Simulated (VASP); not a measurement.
# Cs3HO (Pm-3m) in VASP: further runs

Runs on Cs3HO. Level: PBE. Tasks: single point.

Program: VASP 6.6.1. These are calculated values, not measurements. Logs are shortened: lines on timing, memory, paths and dates and some standing lists are left out, and cuts for length are marked.

### 1 The cell of the first run

The structure is cubic, space group Pm-3m (No. 221). The conventional cell has a = 6.140 Å, b = 6.140 Å, c = 6.140 Å, α = 90.00°, β = 90.00°, γ = 90.00°. Within 5.7 Å of H (site symmetry m-3m) lie 12 Cs at 4.34 Å and 8 O at 5.32 Å. O (site symmetry m-3m) has 6 Cs at 3.07 Å within 4.0 Å. Cs (site symmetry 4/mmm) has 2 O at 3.07 Å within 4.0 Å.

### 2 Single point, PBE

The input, INCAR:

```
SYSTEM = Cs3HO
  PREC = Accurate
  ENCUT = 520
  EDIFF = 1E-6
  ISMEAR = 0
  SIGMA = 0.05
  LREAL = .FALSE.
  LASPH = .TRUE.
  NELM = 80
  ALGO = Normal
  ISIF = 2
  LWAVE = .FALSE.
  LCHARG = .FALSE.
  GGA = PE
  NBANDS = 25
```

The input, KPOINTS:

```
Automatic mesh
0
G
  4 4 4
  0 0 0
```

The input, POSCAR:

```
Cs3HO
1.0
    6.1400000000      0.0000000000      0.0000000000
    0.0000000000      6.1400000000      0.0000000000
    0.0000000000      0.0000000000      6.1400000000
H O Cs
1 1 3
Direct
    0.0000000000      0.0000000000      0.0000000000
    0.5000000000      0.5000000000      0.5000000000
    0.5000000000      0.5000000000      0.0000000000
    0.5000000000      0.0000000000      0.5000000000
    0.0000000000      0.5000000000      0.5000000000
```

Potentials or basis: VASP PAW PBE potentials, release 64 (H, O, Cs_sv).

Launch:

```
> cat potpaw_PBE.64/H/POTCAR potpaw_PBE.64/O/POTCAR potpaw_PBE.64/Cs_sv/POTCAR > POTCAR
> mpirun -np 1 vasp_std > vasp.out
```

OUTCAR:

```text
SYSTEM = Cs3HO
   PREC = Accurate
   ENCUT = 520
   EDIFF = 1E-6
   ISMEAR = 0
   LREAL = .FALSE.
   LASPH = .TRUE.
   NELM = 80
   ISIF = 2
   GGA = PE

 ion  position               nearest neighbor table
   1  0.000  0.000  0.000-
   2  0.500  0.500  0.500-
   3  0.500  0.500  0.000-
   4  0.500  0.000  0.500-
   5  0.000  0.500  0.500-

  LATTYP: Found a simple cubic cell.
 ALAT       =     6.1400000000

  Lattice vectors:

 A1 = (   6.1400000000,   0.0000000000,   0.0000000000)
 A2 = (   0.0000000000,   6.1400000000,   0.0000000000)
 A3 = (   0.0000000000,   0.0000000000,   6.1400000000)

Analysis of symmetry for initial positions (statically):
=====================================================================
 Subroutine PRICEL returns:
 Original cell was already a primitive cell.

 Routine SETGRP: Setting up the symmetry group for a
 simple cubic supercell.

 Subroutine GETGRP returns: Found 48 space group operations
 (whereof 48 operations were pure point group operations)
 out of a pool of 48 trial point group operations.

The static configuration has the point symmetry O_h .

Analysis of symmetry for dynamics (positions and initial velocities):
=====================================================================
 Subroutine PRICEL returns:
 Original cell was already a primitive cell.

 Routine SETGRP: Setting up the symmetry group for a
 simple cubic supercell.

 Subroutine GETGRP returns: Found 48 space group operations
 (whereof 48 operations were pure point group operations)
 out of a pool of 48 trial point group operations.

The dynamic configuration has the point symmetry O_h .

 Subroutine INISYM returns: Found 48 space group operations
 (whereof 48 operations are pure point group operations),
 and found     1 'primitive' translations

----------------------------------------------------------------------------------------

                                     Primitive cell

  volume of cell :     231.4755

  direct lattice vectors                    reciprocal lattice vectors
     6.140000000  0.000000000  0.000000000     0.162866450  0.000000000  0.000000000
     0.000000000  6.140000000  0.000000000     0.000000000  0.162866450  0.000000000
     0.000000000  0.000000000  6.140000000     0.000000000  0.000000000  0.162866450

  length of vectors
     6.140000000  6.140000000  6.140000000     0.162866450  0.162866450  0.162866450

  position of ions in fractional coordinates (direct lattice)
     0.000000000  0.000000000  0.000000000
     0.500000000  0.500000000  0.500000000
     0.500000000  0.500000000  0.000000000
     0.500000000  0.000000000  0.500000000
     0.000000000  0.500000000  0.500000000

  ion indices of the primitive-cell ions
   primitive index   ion index
                 1           1
                 2           2
                 3           3
                 4           4
                 5           5

----------------------------------------------------------------------------------------

 KPOINTS: Automatic mesh

Automatic generation of k-mesh.
 Grid dimensions read from file:
 generate k-points for:    4    4    4

 Generating k-lattice:

  Cartesian coordinates                     Fractional coordinates (reciprocal lattice)
     0.040716612  0.000000000  0.000000000     0.250000000  0.000000000  0.000000000
     0.000000000  0.040716612  0.000000000     0.000000000  0.250000000  0.000000000
     0.000000000  0.000000000  0.040716612     0.000000000  0.000000000  0.250000000

  Length of vectors
     0.040716612  0.040716612  0.040716612

  Shift w.r.t. Gamma in fractional coordinates (k-lattice)
     0.000000000  0.000000000  0.000000000

 Subroutine IBZKPT returns following result:
 ===========================================

 Found     10 irreducible k-points:

 Following reciprocal coordinates:
            Coordinates               Weight
  0.000000  0.000000  0.000000      1.000000
  0.250000  0.000000  0.000000      6.000000
  0.500000  0.000000  0.000000      3.000000
  0.250000  0.250000  0.000000     12.000000
  0.500000  0.250000  0.000000     12.000000
  0.500000  0.500000  0.000000      3.000000
  0.250000  0.250000  0.250000      8.000000
  0.500000  0.250000  0.250000     12.000000
  0.500000  0.500000  0.250000      6.000000
  0.500000  0.500000  0.500000      1.000000
   k-points           NKPTS =     10   k-points in BZ     NKDIM =     10   number of bands    NBANDS=     25
   number of dos      NEDOS =    301   number of ions     NIONS =      5
   total plane-waves  NPLWV = 110592
   dimension x,y,z NGX =    48 NGY =   48 NGZ =   48
   dimension x,y,z NGXF=    96 NGYF=   96 NGZF=   96
   ions per type =               1   1   3
   NGX,Y,Z   is equivalent  to a cutoff of  13.00, 13.00, 13.00 a.u.
   NGXF,Y,Z  is equivalent  to a cutoff of  25.99, 25.99, 25.99 a.u.
 SYSTEM =  Cs3HO
   PREC   = accura    normal or accurate (medium, high low for compatibility)
   ISTART =      0    job   : 0-new  1-cont  2-samecut
   ICHARG =      2    charge: 1-file 2-atom 10-const
   ISPIN  =      1    spin polarized calculation?
   LNONCOLLINEAR =      F non collinear calculations
   LSORBIT =      F    spin-orbit coupling
   LASPH  =      T    aspherical Exc in radial PAW
   ENCUT  =  520.0 eV  38.22 Ry    6.18 a.u.  11.42 11.42 11.42*2*pi/ulx,y,z
   NELM   =     80;   NELMIN=  2; NELMDL= -5     # of ELM steps
   EDIFF  = 0.1E-05   stopping-criterion for ELM
   LREAL  =      F    real-space projection
   EDIFFG = 0.1E-04   stopping-criterion for IOM
   NSW    =      0    number of steps for IOM
   IBRION =     -1    ionic relax: 0-MD 1-quasi-New 2-CG
   NFREE  =      0    steps in history (QN), initial steepest desc. (CG)
   ISIF   =      2    stress and relaxation
   ISYM   =      2    0-nonsym 1-usesym 2-fastsym
   POTIM  = 0.5000    time-step for ionic-motion
   TEBEG  =    0.0;   TEEND  =   0.0 temperature during run
   PSTRESS=    0.0 pullay stress
   NELECT =      34.0000    total number of electrons
   NUPDOWN=      -1.0000    fix difference up-down
   EMIN   =  10.00;   EMAX   =-10.00  energy-range for DOS
   EFERMI =   0.00;   METHOD = LEGACY
   ISMEAR =     0;   SIGMA  =   0.05  broadening in eV -4-tet -1-fermi 0-gaus
   EFERMI_NEDOS =   21; number of points for ismear=-14 and -15
   IALGO  =     38    algorithm
   IMIX   =      4    mixing-type and parameters
     AMIX     =   0.40;   BMIX     =  1.00
     AMIX_MAG =   1.60;   BMIX_MAG =  1.00
  volume/ion in A,a.u.               =      46.30       312.41
  Fermi-wavevector in a.u.,A,eV,Ry     =   0.863773  1.632294 10.151349  0.746103
  Thomas-Fermi vector in A             =   1.981772
   LORBIT       =      0    0 simple, 1 ext, 2 COOP (PROOUT), +10 PAW based schemes
   GGA     = PE    functional components
   LHFCALC =     F    Hartree Fock is set to
   AEXX    =    0.0000 exact exchange contribution
   IVDW    =     0    specifies the selected vdW correction
   LEPSILON=     F    determine dielectric tensor
   LRPA    =     F    only Hartree local field effects (RPA)
 non-spin polarized calculation
 Gauss-broadening in eV      SIGMA  =   0.05
  energy-cutoff  :      520.00
  volume of cell :      231.48
 maximum number of plane-waves:      6302
 NGX is ok and might be reduce to    48
   NGX = 23   NGY = 23   NGZ = 23

 number of electron      34.0000015 magnetization

 Free energy of the ion-electron system (eV)
  ---------------------------------------------------
  ext. energy  EPLUGINS =         0.00000000
  ---------------------------------------------------
  free energy    TOTEN  =       -13.38044070 eV

  energy without entropy =      -13.38044070  energy(sigma->0) =      -13.38044070

 E-fermi :   1.0159     XC(G=0):  -6.5181

 val. band max:        0.7742250691   @ k =   0.0000   0.0000   0.0000
 cond. band min:       1.6162405394   @ k =   0.5000   0.0000   0.0000
 fundamental gap:      0.8420154703
 Fermi energy:         1.0159387915

 k-point     1 :       0.0000    0.0000    0.0000
  band No.  band energies     occupation
      1     -21.9103      2.00000
      2     -21.7900      2.00000
      3     -21.7900      2.00000
      4     -13.8152      2.00000
      5      -9.0531      2.00000
      6      -9.0531      2.00000
[... 17 lines left out ...]
     24       5.2120      0.00000
     25       5.2173      0.00000

 k-point     2 :       0.2500    0.0000    0.0000
  band No.  band energies     occupation
      1     -21.8948      2.00000
      2     -21.8046      2.00000
      3     -21.7898      2.00000
      4     -13.8421      2.00000
      5      -9.0043      2.00000
      6      -9.0043      2.00000
[... 17 lines left out ...]
     24       4.9684      0.00000
     25       5.0143      0.00000

 k-point     3 :       0.5000    0.0000    0.0000
  band No.  band energies     occupation
      1     -21.8705      2.00000
      2     -21.8282      2.00000
      3     -21.7896      2.00000
      4     -13.8685      2.00000
      5      -8.9295      2.00000
      6      -8.9295      2.00000
[... 17 lines left out ...]
     24       4.5206      0.00000
     25       4.8495      0.00000

 k-point     4 :       0.2500    0.2500    0.0000
  band No.  band energies     occupation
      1     -21.8810      2.00000
      2     -21.8089      2.00000
      3     -21.7982      2.00000
      4     -13.8694      2.00000
      5      -9.0351      2.00000
      6      -8.9569      2.00000
[... 17 lines left out ...]
     24       4.4695      0.00000
     25       4.7780      0.00000
[... 85 lines left out ...]
 k-point     8 :       0.5000    0.2500    0.2500
  band No.  band energies     occupation
      1     -21.8490      2.00000
      2     -21.8277      2.00000
      3     -21.8085      2.00000
      4     -13.9242      2.00000
      5      -9.0611      2.00000
      6      -9.0261      2.00000
[... 17 lines left out ...]
     24       4.2565      0.00000
     25       4.4356      0.00000

 k-point     9 :       0.5000    0.5000    0.2500
  band No.  band energies     occupation
      1     -21.8286      2.00000
      2     -21.8275      2.00000
      3     -21.8275      2.00000
      4     -13.9517      2.00000
      5      -9.1275      2.00000
      6      -9.0408      2.00000
[... 17 lines left out ...]
     24       4.4285      0.00000
     25       4.7522      0.00000

 k-point    10 :       0.5000    0.5000    0.5000
  band No.  band energies     occupation
      1     -21.8272      2.00000
      2     -21.8272      2.00000
      3     -21.8272      2.00000
      4     -13.9796      2.00000
      5      -9.1249      2.00000
      6      -9.1249      2.00000
[... 17 lines left out ...]
     24       3.9922      0.00000
     25       4.6126      0.00000

------------------------ aborting loop because EDIFF is reached ----------------------------------------

  FORCE on cell =-STRESS in cart. coord.  units (eV):
  Direction    XX          YY          ZZ          XY          YZ          ZX
  --------------------------------------------------------------------------------------
  -------------------------------------------------------------------------------------
  Total       -2.0130342     -2.0130342     -2.0130342      0.0000000     -0.0000000      0.0000000
  in kB      -13.9333845    -13.9333845    -13.9333845      0.0000000     -0.0000000      0.0000000
  external PRESSURE =     -13.9333845 kB  Pullay stress =       0.0000000 kB

 VOLUME and BASIS-vectors are now :
 -----------------------------------------------------------------------------
  energy-cutoff  :      520.00
  volume of cell :      231.48
      direct lattice vectors                 reciprocal lattice vectors
     6.140000000  0.000000000  0.000000000     0.162866450  0.000000000  0.000000000
     0.000000000  6.140000000  0.000000000     0.000000000  0.162866450  0.000000000
     0.000000000  0.000000000  6.140000000     0.000000000  0.000000000  0.162866450

 POSITION                                       TOTAL-FORCE (eV/Angst)
 -----------------------------------------------------------------------------------
      0.00000      0.00000      0.00000         0.000000      0.000000      0.000000
      3.07000      3.07000      3.07000         0.000000      0.000000      0.000000
      3.07000      3.07000      0.00000         0.000000      0.000000      0.000000
      3.07000      0.00000      3.07000         0.000000      0.000000      0.000000
      0.00000      3.07000      3.07000         0.000000      0.000000      0.000000
 -----------------------------------------------------------------------------------
    total drift:                                0.000000     -0.000000     -0.000000

  FREE ENERGIE OF THE ION-ELECTRON SYSTEM (eV)
  ---------------------------------------------------
  free  energy   TOTEN  =       -13.3804407022 eV

  energy  without entropy=      -13.3804407022  energy(sigma->0) =      -13.38044070
```

Wall time 64 s (1 thread of AMD EPYC 7R13 (Zen 3), shared host); peak memory 0.3 GiB.

Results:

| Item | Value |
| --- | --- |
| Free energy | -13.3804 eV |
| Pressure | -1.4 GPa |
| Band gap on the k mesh | 0.84 eV, indirect (least direct gap 0.91 eV) |

Levels at points of the mesh, in eV from the valence-band top:
| k point | band 15 | band 16 | band 17 | band 18 | band 19 | band 20 |
| --- | --- | --- | --- | --- | --- | --- |
| (0.00, 0.00, 0.00) | 0.00 | 0.00 | 0.00 | 1.63 | 1.75 | 1.75 |
| (0.50, 0.00, 0.00) | -0.73 | -0.07 | -0.07 | 0.84 | 2.69 | 2.77 |
| (0.50, 0.50, 0.00) | -0.86 | -0.86 | -0.15 | 1.81 | 1.81 | 2.43 |
| (0.50, 0.50, 0.50) | -0.98 | -0.98 | -0.98 | 2.70 | 2.70 | 2.70 |

Caveat: spin-orbit coupling is left out, which moves the levels of the heavy elements.

(Continued in part 2 of 2.)
